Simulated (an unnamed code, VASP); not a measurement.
## Mn3Cu in VASP and in the unnamed code

```
CELL_PARAMETERS angstrom
3.53433 0.00000 0.00000
0.00000 3.53433 0.00000
0.00000 0.00000 3.53433
ATOMIC_POSITIONS crystal
Mn 0.00000 0.50000 0.50000
Mn 0.50000 0.00000 0.50000
Mn 0.50000 0.50000 0.00000
Cu 0.00000 0.00000 0.00000
```

Alike in both runs: task single point; functional r2SCAN; k mesh 12 × 12 × 12; occupations gaussian, width 0.1 eV; no spin polarisation.

|  | VASP | unnamed code |
| --- | --- | --- |
| version | VASP 6.6.1 | unnamed code |
| potentials or method | VASP PAW PBE potentials, release 64 (Mn_pv, Cu) | scalar-relativistic, plane waves, PAW |
| plane-wave cutoff (eV) | 520 | 500 |
| valence electrons in the cell | 50 | 64 |

|  | VASP | unnamed code | unnamed code less VASP |
| --- | --- | --- | --- |
| gap on the k mesh at the Fermi level (eV) | none | none | - |
| pressure (GPa) | -8.7 | -9.2 | -0.49 |

VASP's potentials were made for PBE, not for r2SCAN. A gap of «none» marks a metal or a gap that the smearing closes. With one functional, cell and mesh, what is left measures potentials, basis and numerics. VASP's potentials hold 50 valence electrons a cell and the unnamed code's 64, so a difference there can come from the potentials and not from the codes.

Time and hardware:

- unnamed code: 18 s of wall time on 1 thread of an Intel Xeon Platinum 8375C (Ice Lake), started by `dft run input.yaml --threads 1 --pin off --max-ram 2560MiB --backend cpu --events-out ev --progress --plain --runs-dir out`.

Each time is that of a single run on a shared host, so it is rough. A run may also have computed things that aren't shown. The unnamed code was a development build.
